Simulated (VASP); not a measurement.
Set up this calculation in VASP 6.6.1, as the native input.

- Task: single point
- Functional: PBE
- Potentials or basis: VASP PAW PBE potentials, release 64 (In_d, As)
- Cutoff: 500 eV
- k mesh: 14 × 14 × 14
- Occupations: gaussian, width 0.15 eV
- Spin: no spin polarisation
- Dipole correction: no
- Further INCAR settings: ALGO = Normal; EDIFF = 1e-06; NBANDS = 16

The structure of InAs lies in POSCAR:

```
InAs
1.0
    0.1323000000      3.0240000000      3.0240000000
    3.1563000000      0.0000000000      3.1563000000
    3.0240000000      3.0240000000      0.1323000000
In As
1 1
Direct
    0.0000000000      0.0000000000      0.0000000000
    0.7500000000      0.7500000000      0.7500000000
```

This cell differs from its parent crystal: strain +0.0875 x Voigt [0, 0, 0, 0, 1, 0].

These files were run (other wordings do the same):

INCAR

```
SYSTEM = InAs
PREC     = Accurate       ! precision mode
ENCUT    = 500            ! plane-wave cutoff, eV
EDIFF    = 1E-6           ! SCF threshold, eV
ISMEAR   = 0              ! smearing method
SIGMA    = 0.15           ! smearing width, eV
LREAL    = .False.        ! projectors in reciprocal space
LASPH    = .True.         ! aspherical terms in the spheres
NELM     = 120            ! most SCF steps
ALGO     = Normal         ! electronic algorithm
ISIF     = 2              ! what is computed and relaxed
LWAVE    = .False.        ! write WAVECAR
LCHARG   = .False.        ! write CHGCAR
GGA      = PE             ! functional
NBANDS   = 16             ! bands
GGA_COMPAT= .False.
```

KPOINTS

```
regular mesh
0
Gamma
  14 14 14
  0 0 0
```

Potentials or basis: VASP PAW PBE potentials, release 64 (In_d, As).

Run with:

```sh
$ cat potpaw_PBE.64/In_d/POTCAR potpaw_PBE.64/As/POTCAR > POTCAR
$ mpirun -np 1 vasp_std > vasp.out
```

Results of the run:

The pressure is 4.7 GPa. The largest force is 0.797 eV/Å.

Caveat: the cell differs from its parent crystal (strain +0.0875 x Voigt [0, 0, 0, 0, 1, 0]).

Wall time 4.4 min on 1 thread of Intel Xeon 6975P-C, on a shared host, peak memory 0.48 GiB.
